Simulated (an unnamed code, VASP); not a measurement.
## Hf: VASP beside the unnamed code

```
CELL_PARAMETERS angstrom
4.98746 0.00000 0.00000
-2.49373 4.31926 0.00000
0.00000 0.00000 3.11267
ATOMIC_POSITIONS crystal
Hf 0.66667 0.33333 0.50000
Hf 0.33333 0.66667 0.50000
Hf 0.00000 0.00000 0.00000
```

Alike in both runs: functional PBE; k mesh 6 × 6 × 6; occupations gaussian, width 0.05 eV; no spin polarisation.

The unnamed code relaxed the structure, and its values are those at the end. VASP's run is a single point on that final structure, the one shown.

|  | VASP | unnamed code |
| --- | --- | --- |
| version | VASP 6.6.1 | unnamed code |
| potentials or method | VASP PAW PBE potentials, release 64 (Hf_pv) | scalar-relativistic, plane waves, PAW |
| plane-wave cutoff (eV) | 520 | 420 |
| valence electrons in the cell | 30 | 78 |

```csv
,VASP,unnamed code,unnamed code less VASP
gap on the k mesh at the Fermi level (eV),none,none,-
pressure (GPa),-0.5,-0.1,+0.46
```

A gap of «none» marks a metal or a gap that the smearing closes. VASP's potentials hold 30 valence electrons a cell and the unnamed code's 78, so a difference there can come from the potentials and not from the codes.

Neither program's run includes spin-orbit coupling.

Run times:

|  | VASP | unnamed code |
| --- | --- | --- |
| wall time | not given | 19 s |
| run on | 1 core | 1 thread |
| processor | Intel Xeon 6975P-C (Granite Rapids) | Arm Neoverse V2 |
| launch command | `mpirun -np 1 vasp_std > vasp.out` | `dft run input.yaml --threads 1 --pin off --max-ram 2560MiB --backend cpu --events-out ev --progress --plain --runs-dir out` |

Each run was timed once on a shared host, so it is rough. The unnamed code's time covers its whole relaxation, of 4 steps. The unnamed code was a development build.
